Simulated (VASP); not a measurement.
# TaMoSeS3 (an interface model) in VASP: single point with PBEsol+D3(BJ)

Aim: the single point of TaMoSeS3 (an interface model) with PBEsol+D3(BJ).

All numbers are computed with VASP 6.6.1; they aren't measurements. Logs are shortened: lines on timing, memory, paths and dates and some standing lists are left out, and cuts for length are marked.

## 1. The cell of the first run

The cell holds layers of an interface, 6 atoms: a = 3.176 Å, b = 3.176 Å, c = 24.520 Å, α = 90.00°, β = 90.00°, γ = 120.00°.

## 2. Single point, PBEsol+D3(BJ)

The input, INCAR:

```
SYSTEM = TaMoSeS3
PREC = Accurate
ENCUT = 400
EDIFF = 1E-6
ISMEAR = 0
SIGMA = 0.04
LREAL = .False.
LASPH = .True.
NELM = 120
ALGO = Normal
ISIF = 2
LWAVE = .False.
LCHARG = .True.
LDIPOL = .True.
IDIPOL = 3
DIPOL = 0.5 0.5 0.499
GGA = PS
IVDW = 12
LELF = .True.
LVHAR = .True.
LVACPOTAV = .True.
NBANDS = 34
GGA_COMPAT = .False.
NELMDL = -8
```

The input, KPOINTS:

```
Automatic mesh
0
Gamma
  12 12 1
  0 0 0
```

The input, POSCAR:

```
TaMoSeS3
1.0
    3.1756142013      0.0000000000      0.0000000000
   -1.5878071007      2.7501625710      0.0000000000
    0.0000000000      0.0000000000     24.5200000000
S Ta Mo Se
3 1 1 1
Direct
    0.6666666667      0.3333333333      0.3170444639
    0.6666666667      0.3333333333      0.4470963800
    0.0000000000      0.0000000000      0.5506950672
    0.3333333333      0.6666666667      0.3825026681
    0.3333333333      0.6666666667      0.6126525817
    0.0000000000      0.0000000000      0.6822600627
```

Potentials or basis: VASP PAW PBE potentials, release 64 (S, Ta_pv, Mo_sv, Se).

Launch:

```
> cat potpaw_PBE.64/S/POTCAR potpaw_PBE.64/Ta_pv/POTCAR potpaw_PBE.64/Mo_sv/POTCAR potpaw_PBE.64/Se/POTCAR > POTCAR
> mpirun -np 1 vasp_std > vasp.out
```

OUTCAR:

```text
SYSTEM = TaMoSeS3
   PREC = Accurate
   ENCUT = 400
   EDIFF = 1E-6
   ISMEAR = 0
   LREAL = .False.
   LASPH = .True.
   NELM = 120
   ISIF = 2
   GGA = PS
   IVDW = 12
   NELMDL = -8
 IVDW          = 12

 ion  position               nearest neighbor table
   1  0.667  0.333  0.317-   4 2.44   4 2.44   4 2.44
   2  0.667  0.333  0.447-   4 2.42   4 2.42   4 2.42
   3  0.000  0.000  0.551-   5 2.38   5 2.38   5 2.38
   4  0.333  0.667  0.383-   2 2.42   2 2.42   2 2.42   1 2.44   1 2.44   1 2.44
   5  0.333  0.667  0.613-   3 2.38   3 2.38   3 2.38   6 2.50   6 2.50   6 2.50
   6  0.000  0.000  0.682-   5 2.50   5 2.50   5 2.50

  LATTYP: Found a hexagonal cell.
 ALAT       =     3.1756142013
 C/A-ratio  =     7.7213409582

  Lattice vectors:

 A1 = (   3.1756142013,   0.0000000000,   0.0000000000)
 A2 = (  -1.5878071007,   2.7501625710,   0.0000000000)
 A3 = (   0.0000000000,   0.0000000000,  24.5200000000)

Analysis of symmetry for initial positions (statically):
=====================================================================
 Subroutine PRICEL returns:
 Original cell was already a primitive cell.

 Routine SETGRP: Setting up the symmetry group for a
 hexagonal supercell.

 Subroutine GETGRP returns: Found  6 space group operations
 (whereof  6 operations were pure point group operations)
 out of a pool of 24 trial point group operations.

The static configuration has the point symmetry C_3v.

Analysis of symmetry for dynamics (positions and initial velocities):
=====================================================================
 Subroutine PRICEL returns:
 Original cell was already a primitive cell.

 Routine SETGRP: Setting up the symmetry group for a
 hexagonal supercell.

 Subroutine GETGRP returns: Found  6 space group operations
 (whereof  6 operations were pure point group operations)
 out of a pool of 24 trial point group operations.

The dynamic configuration has the point symmetry C_3v.

 Subroutine INISYM returns: Found  6 space group operations
 (whereof  6 operations are pure point group operations),
 and found     1 'primitive' translations

----------------------------------------------------------------------------------------

                                     Primitive cell

  volume of cell :     214.1443

  direct lattice vectors                    reciprocal lattice vectors
     3.175614201  0.000000000  0.000000000     0.314899713  0.181807434  0.000000000
    -1.587807101  2.750162571  0.000000000     0.000000000  0.363614868  0.000000000
     0.000000000  0.000000000 24.520000000     0.000000000  0.000000000  0.040783034

  length of vectors
     3.175614201  3.175614201 24.520000000     0.363614868  0.363614868  0.040783034

  position of ions in fractional coordinates (direct lattice)
     0.666666667  0.333333333  0.317044464
     0.666666667  0.333333333  0.447096380
     0.000000000  0.000000000  0.550695067
     0.333333333  0.666666667  0.382502668
     0.333333333  0.666666667  0.612652582
     0.000000000  0.000000000  0.682260063

  ion indices of the primitive-cell ions
   primitive index   ion index
                 1           1
                 2           2
                 3           3
                 4           4
                 5           5
                 6           6

----------------------------------------------------------------------------------------

 KPOINTS: Automatic mesh

Automatic generation of k-mesh.
 Grid dimensions read from file:
 generate k-points for:   12   12    1

 Generating k-lattice:

  Cartesian coordinates                     Fractional coordinates (reciprocal lattice)
     0.026241643  0.015150619  0.000000000     0.083333333  0.000000000  0.000000000
     0.000000000  0.030301239  0.000000000     0.000000000  0.083333333  0.000000000
     0.000000000  0.000000000  0.040783034     0.000000000  0.000000000  1.000000000

  Length of vectors
     0.030301239  0.030301239  0.040783034

  Shift w.r.t. Gamma in fractional coordinates (k-lattice)
     0.000000000  0.000000000  0.000000000

 Subroutine IBZKPT returns following result:
 ===========================================

 Found     19 irreducible k-points:

 Following reciprocal coordinates:
            Coordinates               Weight
  0.000000  0.000000  0.000000      1.000000
  0.083333  0.000000  0.000000      6.000000
  0.166667  0.000000  0.000000      6.000000
  0.250000  0.000000  0.000000      6.000000
  0.333333  0.000000  0.000000      6.000000
  0.416667  0.000000  0.000000      6.000000
[... 11 lines left out ...]
  0.333333  0.250000  0.000000     12.000000
  0.333333  0.333333  0.000000      2.000000
   k-points           NKPTS =     19   k-points in BZ     NKDIM =     19   number of bands    NBANDS=     34
   number of dos      NEDOS =    301   number of ions     NIONS =      6
   total plane-waves  NPLWV =  92160
   dimension x,y,z NGX =    24 NGY =   24 NGZ =  160
   dimension x,y,z NGXF=    48 NGYF=   48 NGZF=  320
   ions per type =               3   1   1   1
   NGX,Y,Z   is equivalent  to a cutoff of  12.56, 12.56, 10.85 a.u.
   NGXF,Y,Z  is equivalent  to a cutoff of  25.13, 25.13, 21.70 a.u.
 SYSTEM =  TaMoSeS3
   PREC   = accura    normal or accurate (medium, high low for compatibility)
   ISTART =      0    job   : 0-new  1-cont  2-samecut
   ICHARG =      2    charge: 1-file 2-atom 10-const
   ISPIN  =      1    spin polarized calculation?
   LNONCOLLINEAR =      F non collinear calculations
   LSORBIT =      F    spin-orbit coupling
   LASPH  =      T    aspherical Exc in radial PAW
   ENCUT  =  400.0 eV  29.40 Ry    5.42 a.u.   5.18  5.18 39.99*2*pi/ulx,y,z
   NELM   =    120;   NELMIN=  2; NELMDL= -8     # of ELM steps
   EDIFF  = 0.1E-05   stopping-criterion for ELM
   LREAL  =      F    real-space projection
   EDIFFG = 0.1E-04   stopping-criterion for IOM
   NSW    =      0    number of steps for IOM
   IBRION =     -1    ionic relax: 0-MD 1-quasi-New 2-CG
   NFREE  =      0    steps in history (QN), initial steepest desc. (CG)
   ISIF   =      2    stress and relaxation
   ISYM   =      2    0-nonsym 1-usesym 2-fastsym
   POTIM  = 0.5000    time-step for ionic-motion
   TEBEG  =    0.0;   TEEND  =   0.0 temperature during run
   PSTRESS=    0.0 pullay stress
   NELECT =      49.0000    total number of electrons
   NUPDOWN=      -1.0000    fix difference up-down
   EMIN   =  10.00;   EMAX   =-10.00  energy-range for DOS
   EFERMI =   0.00;   METHOD = LEGACY
   ISMEAR =     0;   SIGMA  =   0.04  broadening in eV -4-tet -1-fermi 0-gaus
   EFERMI_NEDOS =   21; number of points for ismear=-14 and -15
   IALGO  =     38    algorithm
   IMIX   =      4    mixing-type and parameters
     AMIX     =   0.40;   BMIX     =  1.00
     AMIX_MAG =   1.60;   BMIX_MAG =  1.00
  volume/ion in A,a.u.               =      35.69       240.85
  Fermi-wavevector in a.u.,A,eV,Ry     =   1.001316  1.892214 13.641671  1.002635
  Thomas-Fermi vector in A             =   2.133730
   LORBIT       =      0    0 simple, 1 ext, 2 COOP (PROOUT), +10 PAW based schemes
   GGA     = PS    functional components
   LHFCALC =     F    Hartree Fock is set to
   AEXX    =    0.0000 exact exchange contribution
   IVDW    =    12    specifies the selected vdW correction
   LEPSILON=     F    determine dielectric tensor
   LRPA    =     F    only Hartree local field effects (RPA)
 non-spin polarized calculation
 Gauss-broadening in eV      SIGMA  =   0.04
  energy-cutoff  :      400.00
  volume of cell :      214.14
 maximum number of plane-waves:      3918
 NGX is ok and might be reduce to    24
   NGX = 11   NGY = 11   NGZ = 79

 dipolmoment           0.000000      0.000000      0.970580 electrons x Angstroem

 number of electron      49.0000002 magnetization

 dipolmoment           0.000000      0.000000     -0.058068 electrons x Angstroem

 Free energy of the ion-electron system (eV)
  ---------------------------------------------------
  ext. energy  EPLUGINS =         0.00000000
  ---------------------------------------------------
  free energy    TOTEN  =       -46.93147312 eV

  energy without entropy =      -46.92994309  energy(sigma->0) =      -46.93070810

 E-fermi :   0.5504     XC(G=0):  -5.9495

 val. band max:        0.5311187818   @ k =   0.4167   0.0833   0.0000
 cond. band min:       0.6513640132   @ k =   0.1667   0.0833   0.0000
 fundamental gap:      0.1202452314
 Fermi energy:         0.5503951021

 k-point     1 :       0.0000    0.0000    0.0000
  band No.  band energies     occupation
      1     -60.6109      2.00000
      2     -34.8571      2.00000
      3     -34.5769      2.00000
      4     -34.5769      2.00000
      5     -33.5862      2.00000
      6     -33.3499      2.00000
[... 26 lines left out ...]
     33       4.2832      0.00000
     34       4.8719      0.00000

 k-point     2 :       0.0833    0.0000    0.0000
  band No.  band energies     occupation
      1     -60.6082      2.00000
      2     -34.8517      2.00000
      3     -34.6036      2.00000
      4     -34.5829      2.00000
      5     -33.5795      2.00000
      6     -33.3847      2.00000
[... 26 lines left out ...]
     33       4.5165      0.00000
     34       5.0432      0.00000

 k-point     3 :       0.1667    0.0000    0.0000
  band No.  band energies     occupation
      1     -60.6010      2.00000
      2     -34.8369      2.00000
      3     -34.6762      2.00000
      4     -34.5994      2.00000
      5     -33.5611      2.00000
      6     -33.4788      2.00000
[... 26 lines left out ...]
     33       5.0578      0.00000
     34       5.4636      0.00000
[... 519 lines left out ...]
 k-point    18 :       0.3333    0.2500    0.0000
  band No.  band energies     occupation
      1     -60.5675      2.00000
      2     -34.8993      2.00000
      3     -34.7796      2.00000
      4     -34.7679      2.00000
      5     -33.7625      2.00000
      6     -33.6113      2.00000
[... 26 lines left out ...]
     33       6.4780      0.00000
     34       7.1299      0.00000

 k-point    19 :       0.3333    0.3333    0.0000
  band No.  band energies     occupation
      1     -60.5662      2.00000
      2     -34.8702      2.00000
      3     -34.8249      2.00000
      4     -34.7652      2.00000
      5     -33.7236      2.00000
      6     -33.6712      2.00000
[... 26 lines left out ...]
     33       6.6032      0.00000
     34       7.1102      0.00000

------------------------ aborting loop because EDIFF is reached ----------------------------------------

 Edisp (eV)   -2.07477

 E8    (eV) :    -1.3733

  FORCE on cell =-STRESS in cart. coord.  units (eV):
  Direction    XX          YY          ZZ          XY          YZ          ZX
  --------------------------------------------------------------------------------------
  -------------------------------------------------------------------------------------
  Total       2.81443     2.81443     0.05737    -0.00000     0.00000    -0.00000
  in kB      21.05686    21.05686     0.42926    -0.00000     0.00000    -0.00000
  external pressure =       14.18 kB  Pullay stress =        0.00 kB

 VOLUME and BASIS-vectors are now :
 -----------------------------------------------------------------------------
  energy-cutoff  :      400.00
  volume of cell :      214.14
      direct lattice vectors                 reciprocal lattice vectors
     3.175614201  0.000000000  0.000000000     0.314899713  0.181807434  0.000000000
    -1.587807101  2.750162571  0.000000000     0.000000000  0.363614868  0.000000000
     0.000000000  0.000000000 24.520000000     0.000000000  0.000000000  0.040783034

 POSITION                                       TOTAL-FORCE (eV/Angst)
 -----------------------------------------------------------------------------------
      1.58781      0.91672      7.77393         0.000000     -0.000000     -0.023992
      1.58781      0.91672     10.96280         0.000000     -0.000000      0.020942
      0.00000      0.00000     13.50304         0.000000     -0.000000      0.000398
     -0.00000      1.83344      9.37897         0.000000     -0.000000     -0.006337
     -0.00000      1.83344     15.02224        -0.000000      0.000000     -0.041377
      0.00000      0.00000     16.72902         0.000000     -0.000000      0.050366
 -----------------------------------------------------------------------------------
    total drift:                                0.000000      0.000000     -0.000387

  FREE ENERGIE OF THE ION-ELECTRON SYSTEM (eV)
  ---------------------------------------------------
  free  energy   TOTEN  =       -49.0062469991 eV

  energy  without entropy=      -49.0047169674  energy(sigma->0) =      -49.00548198

 vacuum level on the upper side and lower side of the slab         5.319         6.526
```

Run time: 8.1 min. Hardware: 1 thread of Intel Xeon 8481C, shared host; peak memory 0.37 GiB.

Results:

```yaml
Free_energy: -49.0062 eV
Largest_force: 0.050 eV/Å
Band_gap_on_the_k_mesh: zero (an odd number of electrons rules out a gap without spin polarisation)
Dispersion_energy_per_atom: -0.346 eV
```

Forces on the atoms (eV/Å):
```
S    0.000  0.000 -0.024
S    0.000  0.000  0.021
S    0.000  0.000  0.000
Ta   0.000  0.000 -0.006
Mo   0.000  0.000 -0.041
Se   0.000  0.000  0.050
```

Caveat: the PAW data sets were made with another functional, which shifts forces and pressure a little; spin-orbit coupling is left out, which moves the levels of the heavy elements; an odd number of electrons without spin polarisation forces a metal; a magnetic or distorted state may lie lower.

The gap in the log of VASP goes by the Fermi energy; the results here count the filled bands.